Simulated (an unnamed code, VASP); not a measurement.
# BaS: VASP beside the unnamed code

POSCAR

```
BaS
1.0
    5.3844481182      0.0000000000      0.0000000000
   -2.6922240591      4.6630688557      0.0000000000
    0.0000000000      0.0000000000      6.3816974491
Ba S
2 2
Direct
    0.3333333333      0.6666666667      0.2500000000
    0.6666666667      0.3333333333      0.7500000000
    0.6666666667      0.3333333333      0.2500000000
    0.3333333333      0.6666666667      0.7500000000
```

File INCAR.step1:

```
SYSTEM = BaS
PREC = Accurate
ENCUT = 520
EDIFF = 1E-5
ISMEAR = 0
SIGMA = 0.01
LREAL = .FALSE.
LASPH = .TRUE.
NELM = 60
ALGO = Normal
ISIF = 2
LWAVE = .TRUE.
LCHARG = .FALSE.
GGA = PE
NBANDS = 24
KPAR = 2
```

The input INCAR.step2:

```
SYSTEM = BaS
PREC = Accurate
ENCUT = 520
EDIFF = 1E-7
ISMEAR = 0
SIGMA = 0.01
LREAL = .FALSE.
LASPH = .TRUE.
NELM = 60
ALGO = Normal
ISIF = 2
LWAVE = .FALSE.
LCHARG = .FALSE.
GGA = PE
LHFCALC = .TRUE.
AEXX = 0.15
HFSCREEN = 0.1
PRECFOCK = Normal
ISTART = 1
NBANDS = 24
KPAR = 2
```

The input KPOINTS:

```
regular mesh
0
G
  6 6 2
  0 0 0
```

Input for the unnamed code:

```yaml
crystal:
  lattice:
    - [5.3844481182, 0.0, 0.0]
    - [-2.6922240591, 4.6630688557, 0.0]
    - [0.0, 0.0, 6.3816974491]
  atoms:
    - { symbol: Ba, position: [0.3333333333, 0.6666666667, 0.25] }
    - { symbol: Ba, position: [0.6666666667, 0.3333333333, 0.75] }
    - { symbol: S, position: [0.6666666667, 0.3333333333, 0.25] }
    - { symbol: S, position: [0.3333333333, 0.6666666667, 0.75] }
kpoints:
  mp_grid: { grid: [6, 6, 2] }
hamiltonian:
  xc: { exchange: pbe, correlation: pbe, exx: { coeff: 0.15, omega: 0.1 } }
scf:
  occupations: { method: fixed }
  n_extra_bands: 5
output:
  forces: true
  stress: true
  eigenvalues: true
```

Alike in both runs: task single point; functional PBE-based screened hybrid with a share of 0.15 of exact exchange and HFSCREEN = 0.1; k mesh 6 × 6 × 2; no spin polarisation.

|  | VASP | unnamed code |
| --- | --- | --- |
| version | VASP 6.6.1 | unnamed code |
| potentials or method | VASP PAW PBE potentials, release 64 (Ba_sv, S) | plane waves |
| plane-wave cutoff (eV) | 520 | 420 |
| occupations | gaussian, width 0.01 eV | fixed |
| valence electrons in the cell | 32 | 32 |

|  | VASP | unnamed code | unnamed code less VASP |
| --- | --- | --- | --- |
| gap on the k mesh at the Fermi level (eV) | 3.22 | 3.30 | +0.083 |
| pressure (GPa) | 0.4 | 0.0 | -0.44 |
| traceless stress, the component that is largest in VASP (GPa) | 0.54 | 0.46 | -0.081 |

VASP's potentials were made for PBE, not for PBE-based screened hybrid. The unnamed code's warnings: stress exchange threshold loose, stress scf threshold loose.

The k mesh is coarse, so the values compare programs but aren't converged. Neither program's run includes spin-orbit coupling.

Cost of the runs:

|  | VASP | unnamed code |
| --- | --- | --- |
| wall time | not given | 83 s |
| run on | 2 cores (one MPI rank each) | 4 threads |
| processor | Intel Xeon Platinum 8259CL (Skylake/Cascade Lake) | not recorded |
| launch command | `mpirun -np 2 vasp_std > vasp.out` | `dft run input.yaml --threads 4 --pin off --max-ram 3686MiB --backend cpu --events-out ev --progress --plain --runs-dir out` |

Each time is that of a single run on a host shared with other jobs, which can slow it. A time includes anything else that the run computed. The unnamed code was a development build. These times show the scale of the cost.
